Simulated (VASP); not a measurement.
B6As:

```
CELL_PARAMETERS angstrom
3.06842 1.77155 3.96494
-3.06842 1.77155 3.96494
0.00000 -3.54311 3.96494
ATOMIC_POSITIONS crystal
B 0.01529 0.01529 0.32488
B 0.01529 0.32488 0.01529
B 0.82186 0.27249 0.82186
B 0.82186 0.82186 0.27249
B 0.27249 0.82186 0.82186
B 0.72751 0.17814 0.17814
B 0.17814 0.72751 0.17814
B 0.17814 0.17814 0.72751
B 0.98471 0.67512 0.98471
B 0.98471 0.98471 0.67512
B 0.67512 0.98471 0.98471
B 0.32488 0.01529 0.01529
As 0.60055 0.60055 0.60055
As 0.39945 0.39945 0.39945
```

Base run:

```yaml
Program: VASP 6.6.1
Functional: PBEsol
Potentials_or_basis: VASP PAW PBE potentials, release 64 (B, As)
Cutoff: 520 eV
k_mesh: 6 × 6 × 6
Occupations: fermi-dirac, width 0.05 eV
Spin: no spin polarisation
```

Its results: band gap on the k mesh 2.64 eV (least direct gap 2.67 eV); pressure -1.0 GPa; largest force 0.059 eV/Å.

**Question.** The run is repeated on the same cell with these changes: functional from PBEsol to r2SCAN. What comes out?

**Answer.** Band gap on the k mesh 2.88 eV (least direct gap 2.96 eV); pressure 0.0 GPa; largest force 0.026 eV/Å.

Caveats: the PAW data sets were made with another functional, which shifts forces and pressure a little.

A k mesh can miss the band edges.

Time and hardware: of two timed runs behind this (inputs of 14 atoms), the shorter took 2.8 min of wall time and the longer 9 min, on one MPI rank of Intel Xeon Platinum 8259CL (Skylake/Cascade Lake). Launch command: `mpirun -np 1 vasp_std > vasp.out`. The hosts were shared with other jobs, which can slow a run.
